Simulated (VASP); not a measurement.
Input of a VASP 6.6.1 run:

Contents of INCAR:

```
  PREC = Accurate
  ENCUT = 520
  EDIFF = 1E-6
  ISMEAR = -1
  SIGMA = 0.1
  LREAL = F
  LASPH = T
  NELM = 100
  ALGO = Normal
  ISIF = 2
  LWAVE = F
  LCHARG = F
  NBANDS = 41
```

Contents of KPOINTS:

```
Automatic mesh
0
Gamma
  4 4 3
```

File POSCAR:

```
NiCl3
1.0
    2.8449512597      4.9276001269      0.0000000000
   -2.8449512597      4.9276001269      0.0000000000
    0.0000000000      0.0000000000      5.4711378991
Cl Ni
6 2
Direct
    0.3109922416      0.6890077584      0.2500000000
    0.3109922416      0.0000000000      0.7500000000
    0.0000000000      0.3109922416      0.2500000000
    0.6890077584      0.3109922416      0.7500000000
    0.6890077584      0.0000000000      0.2500000000
    0.0000000000      0.6890077584      0.7500000000
    0.0000000000      0.0000000000      0.0000000000
    0.0000000000      0.0000000000      0.5000000000
```

Potentials or basis: VASP PAW LDA potentials, release 64 (Cl, Ni).

Launch:

```sh
$ cat potpaw_LDA.64/Cl/POTCAR potpaw_LDA.64/Ni/POTCAR > POTCAR
$ mpirun -np 1 vasp_std > vasp.out
```

(1) Predict the largest force.

(2) Predict the pressure.

(3) Predict the band gap on the k mesh.

Answers

(1) 0.005 eV/Å.

(2) -0.1 GPa.

(3) zero (bands 31 and 32 overlap by 0.48 eV).

Caveat: the k points lie up to 0.38 Å⁻¹ apart; the run has no spin polarisation; semilocal functionals often make such compounds metallic where correlation or magnetic order opens a gap, which also shifts bond lengths.

The LDA single point behind this (8 atoms in its input) took 86 s on one MPI rank of Intel Xeon Platinum 8175M (Skylake/Cascade Lake). The host was shared with other jobs.
